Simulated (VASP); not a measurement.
A run of VASP 6.6.1 is set up as follows.

File POSCAR:

```
CaB2
1.0
    3.2180624557      0.0000000000      0.0000000000
   -1.6090312279      2.7869238375      0.0000000000
    0.0000000000      0.0000000000      4.0749247782
Ca B
1 2
Direct
    0.0000000000      0.0000000000      0.0000000000
    0.3333333333      0.6666666667      0.5000000000
    0.6666666667      0.3333333333      0.5000000000
```

The input INCAR.step1:

```
SYSTEM = CaB2
PREC = Accurate ; ENCUT = 520
ISMEAR = 0 ; SIGMA = 0.1
LREAL = .False. ; LASPH = .True.
NELM = 100 ; NBANDS = 15
GGA = PE ; ALGO = Normal
EDIFF = 1E-4 ; LWAVE = .True.
LCHARG = .False.
```

Contents of INCAR.step2:

```
SYSTEM = CaB2
PREC = Accurate ; ENCUT = 520
EDIFF = 1E-6 ; ISMEAR = 0
SIGMA = 0.1 ; LREAL = .False.
LASPH = .True. ; NELM = 100
ALGO = Normal ; ISIF = 2
LWAVE = .False. ; LCHARG = .False.
METAGGA = R2SCAN ; LMIXTAU = .True.
NBANDS = 15 ; ISTART = 1
```

Contents of KPOINTS:

```
regular mesh
0
Gamma
  15 15 10
  0 0 0
```

Potentials or basis: VASP PAW PBE potentials, release 64 (Ca_sv, B).

Launch:

```bash
$ cat potpaw_PBE.64/Ca_sv/POTCAR potpaw_PBE.64/B/POTCAR > POTCAR
$ cp INCAR.step1 INCAR
$ mpirun -np 1 vasp_std > vasp.out
$ cp INCAR.step2 INCAR
$ mpirun -np 1 vasp_std > vasp.out
```

(1) Estimate the pressure.

(2) Estimate the band gap on the k mesh.

## Answers

(1) 0.6 GPa.

(2) zero (bands 8 and 9 overlap by 1.71 eV).

Caveat: the PAW data sets were made with another functional, which shifts forces and pressure a little.

Time and hardware: the r2SCAN single point behind this (3 atoms in its input) took 2.8 min on one MPI rank of Intel Xeon Platinum 8259CL (Skylake/Cascade Lake). The host was shared with other jobs, which can slow a run.
